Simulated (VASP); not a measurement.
CdO:

```
CELL_PARAMETERS angstrom
0.00000 2.34950 2.34950
2.34950 0.00000 2.34950
2.34950 2.34950 0.00000
ATOMIC_POSITIONS crystal
Cd 0.00000 0.00000 0.00000
O 0.50000 0.50000 0.50000
```

Program: VASP 6.6.1. Alike in all runs: task single point; potentials or basis VASP PAW PBE potentials, release 64 (Cd, O); no spin polarisation; cell as given.

Task: Order these runs on this cell by their pressure, lowest first.
A. level PBEsol; k mesh 8 × 8 × 8; cutoff (eV) 600; smearing fermi-dirac 0.05 eV
B. level SVWN5; k mesh 10 × 10 × 10; cutoff (eV) 600; smearing gaussian 0.15 eV
C. level PBEsol-based global hybrid with 25 % exact exchange; k mesh 6 × 6 × 6; cutoff (eV) 520; smearing fermi-dirac 0.05 eV; grid for exact exchange (PRECFOCK) Normal; share of exact exchange 0.25

Result: B (-4.8 GPa), C (-2.9 GPa), A (0.5 GPa).

Caveats: the PAW data sets were made with another functional, which shifts forces and pressure a little; the cell stands under tension (at least some runs).

Cost: 3 timed runs behind this (inputs of 2 atoms) took 16 s to 28 min of wall time each, on one MPI rank of AMD EPYC 7R13 (Zen 3) or Intel Xeon Platinum 8259CL (Skylake/Cascade Lake). Of these: PBEsol single point, 16 s; SVWN5 single point, 17 s. This isn't a like-for-like benchmark. The hosts were shared with other jobs.
